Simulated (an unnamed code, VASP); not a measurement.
## Two plane-wave programs on Sn

```
Sn
1.0
     0.00000    2.97381    3.86596
     2.97381    0.00000    3.86596
     2.97381    2.97381    0.00000
Sn
2
Direct
  0.50000 0.50000 0.50000
  0.75000 0.75000 0.75000
```

Alike in both runs: task single point; functional r2SCAN; k mesh 14 × 14 × 14; occupations gaussian, width 0.15 eV; no spin polarisation.

|  | VASP | unnamed code |
| --- | --- | --- |
| version | VASP 6.6.1 | unnamed code |
| potentials or method | VASP PAW PBE potentials, release 64 (Sn_d) | scalar-relativistic, plane waves, PAW |
| plane-wave cutoff (eV) | 520 | 500 |
| valence electrons in the cell | 28 | 28 |

VASP gave:

```
gap on the k mesh at the Fermi level (eV)                     : none
pressure (GPa)                                                : 1.4
traceless stress, the component that is largest in VASP (GPa) : -6.63
```

Q: Which values does the unnamed code return?

A: gap on the k mesh at the Fermi level (eV): none; pressure (GPa): 1.5; traceless stress, the component that is largest in VASP (GPa): -6.64.

VASP's potentials were made for PBE, not for r2SCAN. A gap of «none» marks a metal or a gap that the smearing closes.

How long it took:

- unnamed code: 90 s of wall time on 1 thread of an Intel Xeon at 2.5 GHz (Skylake/Cascade Lake), started by `dft run input.yaml --threads 1 --pin off --max-ram 2560MiB --backend cpu --events-out ev --progress --plain --runs-dir out`.

Each time is that of a single run on a shared host, so it is rough. A run may also have computed things that aren't shown. The unnamed code was a development build.
